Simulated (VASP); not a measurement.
Cr: single point with BLYP

The system is Cr.

```
Cr
1.0
     4.17284    0.00000    0.00000
    -2.08642    3.61379    0.00000
     0.00000    0.00000    2.24318
Cr
3
Direct
  0.00000 0.00000 0.00000
  0.33333 0.66667 0.50000
  0.66667 0.33333 0.50000
```

This isn't the form of Cr at room conditions, which is bcc.

```
Program             : VASP 6.6.1
Task                : single point
Functional          : BLYP
Potentials or basis : VASP PAW PBE potentials, release 64 (Cr_pv)
Cutoff              : 520 eV
k mesh              : 10 × 10 × 15
Occupations         : fermi-dirac, width 0.1 eV
Spin                : no spin polarisation
```

```json
{
 "Pressure": "21.4 GPa",
 "Band gap on the k mesh": "zero (bands 18 and 19 overlap by 1.16 eV)"
}
```

Stress tensor (GPa, compression positive):
```
20.40  0.00  0.00
 0.00 20.40  0.00
 0.00  0.00 23.42
```

Levels at points of the mesh, in eV from the Fermi level:
```
           k point  band 15  band 16  band 17  band 18  band 19  band 20  band 21  band 22
(0.00, 0.00, 0.00)    -2.10    -2.10    -2.04    -0.41    -0.41     1.41     1.41     1.48
(0.50, 0.00, 0.00)    -2.11    -1.97    -1.76     0.75     0.83     1.40     1.55     1.63
```

It took 66 s on 1 thread of Intel(R) Xeon(R) 6975P-C (Granite Rapids) (shared host), peak memory 0.18 GiB.

Caveat: the cell stands under pressure; the PAW data sets were made with another functional, which shifts forces and pressure a little; the run has no spin polarisation. Spin polarisation is off, so any magnetic state and its effect on volume and gap are missing.
